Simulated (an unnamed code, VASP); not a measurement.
## Two plane-wave programs on ZrC

POSCAR

```
ZrC
1.0
    0.0000000000      2.5455200000      2.5455200000
    2.5455200000      0.0000000000      2.5455200000
    2.5455200000      2.5455200000      0.0000000000
Zr C
1 1
Direct
    0.5000000000      0.5000000000      0.5000000000
    0.7500000000      0.7500000000      0.7500000000
```

The input INCAR.step1:

```
PREC = Accurate ; ENCUT = 520
EDIFF = 1E-5 ; ISMEAR = -1
SIGMA = 0.05 ; LREAL = F
LASPH = T ; NELM = 80
ALGO = Normal ; ISIF = 2
LWAVE = T ; GGA = PE
NBANDS = 15
```

INCAR.step2

```
PREC = Accurate ; ENCUT = 520
EDIFF = 1E-6 ; ISMEAR = -1
SIGMA = 0.05 ; LREAL = F
LASPH = T ; NELM = 80
ALGO = Normal ; ISIF = 2
LWAVE = F ; LCHARG = T
METAGGA = R2SCAN ; LHFCALC = T
AEXX = 0.35 ; LMIXTAU = T
PRECFOCK = Normal ; LELF = T
LVHAR = T ; ISTART = 1
NBANDS = 15
```

The input KPOINTS:

```
regular mesh
0
Gamma
  5 5 5
```

File input.yaml:

```yaml
crystal:
  lattice:
    - [0.0, 2.54552, 2.54552]
    - [2.54552, 0.0, 2.54552]
    - [2.54552, 2.54552, 0.0]
  atoms:
    - { symbol: Zr, position: [0.5, 0.5, 0.5] }
    - { symbol: C, position: [0.75, 0.75, 0.75] }
hamiltonian:
  xc: { exchange: r2scan, correlation: r2scan, exx: { coeff: 0.35 } }
  pseudopotentials: { kind: paw }
kpoints:
  mp_grid: { grid: [5, 5, 5] }
scf:
  occupations: { method: fermi_dirac, width: 0.05 }
output:
  forces: true
  stress: true
  eigenvalues: true
  write_density: true
  write_potential: true
  elf: true
  volumetric_format: npy
```

Alike in both runs: task single point; functional r2SCAN-based global hybrid with a share of 0.35 of exact exchange; k mesh 5 × 5 × 5; occupations fermi-dirac, width 0.05 eV; no spin polarisation.

```csv
,VASP,unnamed code
version,VASP 6.6.1,unnamed code
potentials or method,"VASP PAW PBE potentials, release 64 (Zr_sv, C)",unnamed-code PAW
plane-wave cutoff (eV),520,500
valence electrons in the cell,16,16
```

VASP gave:

* gap on the k mesh at the Fermi level (eV): 2.92
* least direct gap on the mesh (eV): 2.92
* pressure (GPa): -1.7

**Question.** Which values does the unnamed code return?

**Answer.** gap on the k mesh at the Fermi level (eV): 2.87; least direct gap on the mesh (eV): 2.87; pressure (GPa): -1.8.

VASP's potentials were made for PBE, not for r2SCAN-based global hybrid. With one functional, cell and mesh, what is left measures potentials, basis and numerics.

The k mesh is coarse, so the values compare programs but aren't converged. Noted on the unnamed code's run: odd divisions of the mesh miss points on the zone boundary, where band edges often lie, so the gap on the mesh can be too wide.

Cost of the runs:

|  | VASP | unnamed code |
| --- | --- | --- |
| wall time | not given | 12 s |
| run on | 1 core | 2 threads |
| processor | Intel Xeon 8259CL | Arm Neoverse V2 |
| launch command | `mpirun -np 1 vasp_std > vasp.out` | `dft run input.yaml --threads 2 --pin off --max-ram 5632MiB --backend cpu --events-out ev --progress --plain --runs-dir out` |

Each time is that of a single run on a shared host, so it is rough. A run may also have computed things that aren't shown. The unnamed code was a development build. These times show the scale of the cost.
